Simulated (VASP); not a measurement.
# Zn4SiN (P4/mmm) in VASP: further runs, part 2 of 2

VASP 6.6.1. Earlier steps stand in the parts before.

## 4. Single point, PBE, collinear spin, ferromagnetic start

This run uses another cell than the first one, of 14.82 Å³/atom.

INCAR

```
SYSTEM = Zn4SiN
PREC = Accurate
ENCUT = 520
EDIFF = 1E-6
ISMEAR = 0
SIGMA = 0.1
LREAL = .False.
LASPH = .True.
NELM = 150
ALGO = Fast
ISIF = 2
LWAVE = .False.
LCHARG = .True.
ISPIN = 2
MAGMOM = 0 0 0 0 0 1
LORBIT = 11
GGA = PE
LELF = .True.
LVHAR = .True.
NBANDS = 42
```

KPOINTS

```
regular mesh
0
Gamma
  4 4 4
  0 0 0
```

POSCAR

```
Zn4SiN
1.0
    3.9144153114      0.0000000000      0.0000000000
    0.0000000000      3.9144153114      0.0000000000
    0.0000000000      0.0000000000      5.8039311519
Zn Si N
4 1 1
Direct
    0.5000000000      0.0000000000      0.7716135882
    0.0000000000      0.5000000000      0.2283864118
    0.5000000000      0.0000000000      0.2283864118
    0.0000000000      0.5000000000      0.7716135882
    0.5000000000      0.5000000000      0.5000000000
    0.0000000000      0.0000000000      0.0000000000
```

Potentials or basis: VASP PAW PBE potentials, release 64 (Zn, Si, N).

Run with:

```sh
> cat potpaw_PBE.64/Zn/POTCAR potpaw_PBE.64/Si/POTCAR potpaw_PBE.64/N/POTCAR > POTCAR
> mpirun -np 1 vasp_std > vasp.out
```

OUTCAR:

```text
SYSTEM = Zn4SiN
   PREC = Accurate
   ENCUT = 520
   EDIFF = 1E-6
   ISMEAR = 0
   LREAL = .False.
   LASPH = .True.
   NELM = 150
   ISIF = 2
   ISPIN = 2
   LORBIT = 11
   GGA = PE

 ion  position               nearest neighbor table
   1  0.500  0.000  0.772-   6 2.36   6 2.36   5 2.51   5 2.51   3 2.65   4 2.77   4 2.77   4 2.77
                             4 2.77
   2  0.000  0.500  0.228-   6 2.36   6 2.36   5 2.51   5 2.51   4 2.65   3 2.77   3 2.77   3 2.77
                             3 2.77
   3  0.500  0.000  0.228-   6 2.36   6 2.36   5 2.51   5 2.51   1 2.65   2 2.77   2 2.77   2 2.77
[... 1791 lines left out ...]
 -----------------------------------------------------------------------------------
      1.95721      0.00000      4.47839         0.000000      0.000000     -0.014512
      0.00000      1.95721      1.32554        -0.000000      0.000000      0.014512
      1.95721      0.00000      1.32554        -0.000000      0.000000      0.014512
      0.00000      1.95721      4.47839         0.000000      0.000000     -0.014512
      1.95721      1.95721      2.90197        -0.000000      0.000000      0.000000
      0.00000      0.00000      0.00000        -0.000000      0.000000      0.000000
 -----------------------------------------------------------------------------------
    total drift:                                0.000000     -0.000000     -0.000000

  FREE ENERGIE OF THE ION-ELECTRON SYSTEM (eV)
  ---------------------------------------------------
  free  energy   TOTEN  =       -15.8982025429 eV

  energy  without entropy=      -15.8833744059  energy(sigma->0) =      -15.89078847

 total charge

# of ion       s       p       d       tot
------------------------------------------
    1        0.568   0.424   9.759  10.750
    2        0.568   0.424   9.759  10.750
    3        0.568   0.424   9.759  10.750
    4        0.568   0.424   9.759  10.750
    5        0.736   0.945   0.000   1.682
    6        1.334   2.161   0.000   3.495
--------------------------------------------------
tot          4.342   4.801  39.035  48.178

 magnetization (x)

# of ion       s       p       d       tot
------------------------------------------
    1       -0.000  -0.000   0.000  -0.000
    2       -0.000  -0.000   0.000  -0.000
    3       -0.000  -0.000   0.000  -0.000
    4       -0.000  -0.000   0.000  -0.000
    5        0.000   0.000   0.000   0.000
    6       -0.000   0.000   0.000   0.000
--------------------------------------------------
tot         -0.000  -0.000   0.000  -0.000
```

stdout:

```text
POSCAR found type information on POSCAR ZnSiN
 POSCAR found :  3 types and       6 ions
 scaLAPACK will be used
 LDA part: xc-table for (Slater+PW92), standard interpolation
 POSCAR, INCAR and KPOINTS ok, starting setup
 FFT: planning ... GRIDC
 FFT: planning ... GRID_SOFT
 FFT: planning ... GRID
 WAVECAR not read
 entering main loop
WARNING in EDDRMM: call to ZHEGV failed, returncode =   8  4     40
WARNING in EDDRMM: call to ZHEGV failed, returncode =   8  4     39
```

Wall time 81 s (1 thread of Oxide Virtual Turin-like, shared host); peak memory 0.25 GiB.

What came out:

- Free energy: -15.8982 eV
- Pressure: 0.4 GPa
- Largest force: 0.015 eV/Å
- Net moment: 0.00 μB per cell
- Valence electrons inside the program's atomic spheres: Zn 10.75; Si 1.68; N 3.50

Forces on the atoms (eV/Å):
```
Zn   0.000  0.000 -0.015
Zn   0.000  0.000  0.015
Zn   0.000  0.000  0.015
Zn   0.000  0.000 -0.015
Si   0.000  0.000  0.000
N    0.000  0.000  0.000
```

Caveat: the k points lie up to 0.40 Å⁻¹ apart.

## 5. Single point, PBE

This run uses another cell than the first one, of 14.86 Å³/atom.

INCAR

```
SYSTEM = Zn4SiN
PREC = Accurate
ENCUT = 520
EDIFF = 1E-6
ISMEAR = 0
SIGMA = 0.1
LREAL = .False.
LASPH = .True.
NELM = 60
ALGO = Fast
ISIF = 2
LWAVE = .False.
LCHARG = .True.
GGA = PE
LELF = .True.
LVHAR = .True.
NBANDS = 38
```

KPOINTS

```
Automatic mesh
0
Gamma
  10 10 8
  0 0 0
```

POSCAR

```
Zn4SiN
1.0
    3.9868732953      0.0000000000      0.0000000000
    0.0000000000      3.9868732953      0.0000000000
    0.0000000000      0.0000000000      5.6085428301
Zn Si N
4 1 1
Direct
    0.5000000000      0.0000000000      0.7680806460
    0.0000000000      0.5000000000      0.2319193540
    0.5000000000      0.0000000000      0.2319193540
    0.0000000000      0.5000000000      0.7680806460
    0.5000000000      0.5000000000      0.5000000000
    0.0000000000      0.0000000000      0.0000000000
```

Run with:

```sh
> cat potpaw_PBE.64/Zn/POTCAR potpaw_PBE.64/Si/POTCAR potpaw_PBE.64/N/POTCAR > POTCAR
> mpirun -np 1 vasp_std > vasp.out
```

Wall time 3.2 min (1 thread of Oxide Virtual Turin-like, shared host); peak memory 0.37 GiB.

Results (log left out):

```
Free energy            : -16.0097 eV
Pressure               : 0.2 GPa
Largest force          : 0.009 eV/Å
Band gap on the k mesh : zero (an odd number of electrons rules out a gap without spin polarisation)
```

Forces in eV/Å, atoms in the order of the input:
```
Zn   0.000  0.000 -0.009
Zn   0.000  0.000  0.009
Zn   0.000  0.000  0.009
Zn   0.000  0.000 -0.009
Si   0.000  0.000  0.000
N    0.000  0.000  0.000
```

Levels at points of the mesh, in eV from the Fermi level:
```tsv
k point	band 26	band 27	band 28	band 29	band 30	band 31
(0.00, 0.00, 0.00)	-2.21	-0.74	-0.30	-0.15	-0.15	2.29
(0.50, 0.00, 0.00)	-3.89	-2.56	-0.40	0.33	1.55	1.82
(0.50, 0.50, 0.00)	-3.37	-3.37	-2.90	-0.27	-0.27	-0.23
(0.00, 0.00, 0.50)	-2.64	-1.14	-1.14	0.29	0.90	1.22
(0.50, 0.00, 0.50)	-2.45	-1.73	-1.38	-0.04	1.79	3.22
(0.50, 0.50, 0.50)	-4.76	-4.29	-4.18	1.65	1.65	2.05
```

## 6. Single point, PBE, collinear spin, ferromagnetic start

INCAR

```
SYSTEM = Zn4SiN
PREC = Accurate
ENCUT = 520
EDIFF = 1E-6
ISMEAR = 0
SIGMA = 0.1
LREAL = .False.
LASPH = .True.
NELM = 150
ALGO = Normal
ISIF = 2
LWAVE = .False.
LCHARG = .False.
ISPIN = 2
MAGMOM = 0 0 0 0 0 1
LORBIT = 11
GGA = PE
NBANDS = 42
```

KPOINTS

```
regular mesh
0
Gamma
  4 4 4
  0 0 0
```

POSCAR

```
Zn4SiN
1.0
    4.0202562200      0.0000000000      0.0000000000
    0.0000000000      4.0202562200      0.0000000000
    0.0000000000      0.0000000000      5.6977205900
Zn Si N
4 1 1
Direct
    0.5000000000      0.0000000000      0.7565800000
    0.0000000000      0.5000000000      0.2434200000
    0.5000000000      0.0000000000      0.2434200000
    0.0000000000      0.5000000000      0.7565800000
    0.5000000000      0.5000000000      0.5000000000
    0.0000000000      0.0000000000      0.0000000000
```

Potentials or basis: VASP PAW PBE potentials, release 64 (Zn, Si, N).

Run with:

```sh
> cat potpaw_PBE.64/Zn/POTCAR potpaw_PBE.64/Si/POTCAR potpaw_PBE.64/N/POTCAR > POTCAR
> mpirun -np 1 vasp_std > vasp.out
```

It took 70 s on 1 thread of Oxide Virtual Turin-like, shared host; peak memory 0.24 GiB.

Results (log left out):

```
Free energy                                           : -15.7994 eV
Pressure                                              : -2.0 GPa
Largest force                                         : 0.554 eV/Å
Net moment                                            : 0.00 μB per cell
Valence electrons inside the program's atomic spheres : Zn 10.72; Si 1.71; N 3.45
```

Forces on the atoms (eV/Å):
```
Zn   0.000  0.000  0.554
Zn   0.000  0.000 -0.554
Zn   0.000  0.000 -0.554
Zn   0.000  0.000  0.554
Si   0.000  0.000  0.000
N    0.000  0.000  0.000
```

Stress tensor (GPa, compression positive):
```
-1.40  0.00  0.00
 0.00 -1.40  0.00
 0.00  0.00 -3.17
```

Levels at points of the mesh, in eV from the Fermi level:
Spin up:
| k point | band 24 | band 25 | band 26 | band 27 | band 28 | band 29 | band 30 | band 31 | band 32 | band 33 |
| --- | --- | --- | --- | --- | --- | --- | --- | --- | --- | --- |
| (0.00, 0.00, 0.00) | -3.13 | -3.13 | -1.79 | -0.53 | -0.21 | -0.07 | -0.07 | 2.27 | 2.82 | 2.82 |
| (0.50, 0.00, 0.00) | -4.10 | -3.97 | -3.74 | -2.09 | -0.33 | 0.79 | 1.64 | 1.91 | 2.79 | 4.90 |
| (0.50, 0.50, 0.00) | -5.24 | -3.27 | -3.09 | -3.09 | -2.81 | -0.29 | -0.18 | -0.18 | 1.81 | 4.47 |
| (0.00, 0.00, 0.50) | -2.51 | -2.51 | -2.47 | -1.15 | -1.15 | 0.21 | 1.36 | 1.66 | 2.92 | 3.59 |
| (0.50, 0.00, 0.50) | -6.50 | -2.20 | -1.99 | -1.53 | -1.12 | -0.05 | 1.73 | 3.39 | 3.53 | 3.91 |
| (0.50, 0.50, 0.50) | -4.72 | -4.68 | -4.68 | -3.90 | -3.82 | 1.80 | 1.80 | 2.03 | 2.81 | 5.22 |
Spin down:
| k point | band 25 | band 26 | band 27 | band 28 | band 29 | band 30 | band 31 | band 32 |
| --- | --- | --- | --- | --- | --- | --- | --- | --- |
| (0.00, 0.00, 0.00) | -3.13 | -1.79 | -0.53 | -0.21 | -0.07 | -0.07 | 2.27 | 2.82 |
| (0.50, 0.00, 0.00) | -3.97 | -3.74 | -2.09 | -0.33 | 0.79 | 1.64 | 1.91 | 2.79 |
| (0.50, 0.50, 0.00) | -3.27 | -3.09 | -3.09 | -2.81 | -0.29 | -0.18 | -0.18 | 1.81 |
| (0.00, 0.00, 0.50) | -2.51 | -2.47 | -1.15 | -1.15 | 0.21 | 1.36 | 1.66 | 2.92 |
| (0.50, 0.00, 0.50) | -2.20 | -1.99 | -1.53 | -1.12 | -0.05 | 1.73 | 3.39 | 3.53 |
| (0.50, 0.50, 0.50) | -4.68 | -4.68 | -3.90 | -3.82 | 1.80 | 1.80 | 2.03 | 2.81 |

Caveat: the k points lie up to 0.39 Å⁻¹ apart.

## 7. The runs side by side

```tsv
task	spin	cell	k mesh	cutoff (eV)	gap on the mesh (eV)	pressure (GPa)	moment (μB)	largest force (eV/Å)
single point	off	a = 4.020, b = 4.020, c = 5.698 Å, 6 atoms, atomic positions A	4 × 4 × 4	520	none	-2.0	-	0.55
relaxation of cell and atoms	off	relaxed from a = 4.020, b = 4.020, c = 5.698 Å, 6 atoms, atomic positions A	4 × 4 × 4	600	none	0.0	-	0.02
single point	collinear, ferromagnetic start	a = 3.914, b = 3.914, c = 5.804 Å, 6 atoms, atomic positions B	4 × 4 × 4	520	none	0.4	0.00	0.01
single point	off	a = 3.987, b = 3.987, c = 5.609 Å, 6 atoms, atomic positions C	10 × 10 × 8	520	none	0.2	-	0.01
single point	collinear, ferromagnetic start	a = 4.020, b = 4.020, c = 5.698 Å, 6 atoms, atomic positions A	4 × 4 × 4	520	none	-2.0	0.00	0.55
```

Alike in all rows: level PBE; potentials or basis VASP PAW PBE potentials, release 64 (Zn, Si, N); smearing gaussian 0.1 eV.

Caveats: some runs use coarse meshes.

Absolute energies hang on the potentials; compare differences alone.
